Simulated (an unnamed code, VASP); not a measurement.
Two plane-wave programs on Hf

```xyz
1
Lattice="2.8240 0.0000 0.0000 0.0000 2.8240 0.0000 0.0000 0.0000 2.8240" Properties=species:S:1:pos:R:3 pbc="T T T"
Hf    0.0000    0.0000    0.0000
```

Alike in both runs: task single point; functional LDA; k mesh 11 × 11 × 11; occupations fermi-dirac, width 0.1 eV; non-collinear spin, spin-orbit coupling.

|  | VASP | unnamed code |
| --- | --- | --- |
| version | VASP 6.6.1 | unnamed code |
| potentials or method | VASP PAW LDA potentials, release 64 (Hf_pv), cutoff 520 eV | plane waves (420 eV) with PAW, fully relativistic with spin-orbit coupling |
| valence electrons in the cell | 10 | 26 |

```tsv
	VASP	unnamed code	unnamed code less VASP
net moment per atom (μB)	0.00	0.00	0.000
```

LDA's correlation is that of Perdew and Zunger in VASP and of Perdew and Wang (1992) in the unnamed code. VASP's potentials hold 10 valence electrons a cell and the unnamed code's 26, so a difference there can come from the potentials and not from the codes.
